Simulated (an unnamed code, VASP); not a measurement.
# One calculation of AsP, two programs

File INCAR:

```
SYSTEM = AsP
ALGO = Normal
DIPOL = 0.5 0.5 0.500
EDIFF = 1E-6
ENCUT = 400
GGA = PE
GGA_COMPAT = .False.
IDIPOL = 3
ISIF = 2
ISMEAR = 0
IVDW = 12
LASPH = .True.
LCHARG = .True.
LDIPOL = .True.
LELF = .True.
LREAL = .False.
LVACPOTAV = .True.
LVHAR = .True.
LWAVE = .False.
NBANDS = 12
NELM = 120
NELMDL = -8
PREC = Accurate
SIGMA = 0.02
```

KPOINTS

```
k-points
0
Gamma
  9 9 1
  0 0 0
```

Contents of POSCAR:

```
AsP
1.0
    3.6100000000      0.0000000000      0.0000000000
   -1.8050000000      3.1263517076      0.0000000000
    0.0000000000      0.0000000000     28.0000000000
P As
1 1
Direct
    0.3333333333      0.6666666667      0.5101250000
    0.6666666667      0.3333333333      0.4898750000
```

Input for the unnamed code:

```yaml
crystal:
  lattice:
    - [3.61, 0.0, 0.0]
    - [-1.805, 3.1263517076, 0.0]
    - [0.0, 0.0, 28.0]
  atoms:
    - { symbol: P, position: [0.3333333333, 0.6666666667, 0.510125] }
    - { symbol: As, position: [0.6666666667, 0.3333333333, 0.489875] }
  periodic: [true, true, false]
basis:
  ecutwfc: 420
kpoints:
  mp_grid: { grid: [9, 9, 1] }
hamiltonian:
  xc: pbe
  dispersion: d3bj
scf:
  occupations: { method: gaussian, width: 0.02 }
output:
  forces: true
  stress: true
  eigenvalues: true
```

Alike in both runs: task single point; functional PBE; dispersion D3(BJ); k mesh 9 × 9 × 1; occupations gaussian, width 0.02 eV; no spin polarisation.

|  | VASP | unnamed code |
| --- | --- | --- |
| version | VASP 6.6.1 | unnamed code |
| potentials or method | VASP PAW PBE potentials, release 64 (P, As) | scalar-relativistic, plane waves, PAW |
| plane-wave cutoff (eV) | 400 | 420 |
| valence electrons in the cell | 10 | 20 |

The unnamed code gave:

```
gap on the k mesh at the Fermi level (eV)  : none
rms of the force components (eV/Å)         : 1.760
work function, face that differs most (eV) : 4.34
```

Task: Which values does VASP return?

Result: gap on the k mesh at the Fermi level (eV): none; rms of the force components (eV/Å): 1.770; work function, face that differs most (eV): 4.32.

Atom by atom the forces differ by 0.010 eV/Å (rms over components). A gap of «none» marks a metal or a gap that the smearing closes. VASP's potentials hold 10 valence electrons a cell and the unnamed code's 20, so a difference there can come from the potentials and not from the codes.

How long it took:

- unnamed code: 4.6 s of wall time on 1 thread of an Intel Xeon Platinum 8559C (Emerald Rapids), started by `dft run input.yaml --threads 1 --pin off --max-ram 3072MiB --backend cpu --events-out ev --progress --plain --runs-dir out`.

Each time is that of a single run on a host shared with other jobs, which can slow it. A time includes anything else that the run computed. The unnamed code was a development build. These times show the scale of the cost.
